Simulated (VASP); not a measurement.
Here is a VASP 6.6.1 calculation.

Contents of POSCAR:

```
Co
1.0
    0.0000000000      2.3602132806      2.3602132806
    2.3602132806      0.0000000000      2.3602132806
    2.3602132806      2.3602132806      0.0000000000
Co
2
Direct
    0.1250000000      0.1250000000      0.1250000000
    0.8750000000      0.8750000000      0.8750000000
```

Contents of INCAR.step1:

```
PREC = Accurate
ENCUT = 520
ISMEAR = -1
SIGMA = 0.1
LREAL = False
LASPH = True
NELM = 80
NBANDS = 16
GGA = PE
ALGO = Normal
EDIFF = 1E-4
LWAVE = True
LCHARG = False
```

The input INCAR.step2:

```
PREC = Accurate
ENCUT = 520
EDIFF = 1E-6
ISMEAR = -1
SIGMA = 0.1
LREAL = False
LASPH = True
NELM = 80
ALGO = Normal
ISIF = 2
LWAVE = False
LCHARG = False
METAGGA = R2SCAN
LMIXTAU = True
NBANDS = 16
ISTART = 1
```

KPOINTS

```
Automatic mesh
0
Gamma
  13 13 13
```

Potentials or basis: VASP PAW PBE potentials, release 64 (Co).

Run with:

```bash
$ cat potpaw_PBE.64/Co/POTCAR > POTCAR
$ cp INCAR.step1 INCAR
$ mpirun -np 1 vasp_std > vasp.out
$ cp INCAR.step2 INCAR
$ mpirun -np 1 vasp_std > vasp.out
```

Question: Predict the pressure.

Answer: 14.0 GPa.

Question: Predict the band gap on the k mesh.

Answer: Zero (bands 9 and 10 overlap by 1.01 eV).

Caveat: the cell stands under pressure; the PAW data sets were made with another functional, which shifts forces and pressure a little; the run has no spin polarisation. Spin polarisation is off, so any magnetic state and its effect on volume and gap are missing.

The r2SCAN single point behind this (2 atoms in its input) took 83 s on one MPI rank of AMD EPYC 9R45 (Zen 5). The host was shared, so the time is rough.
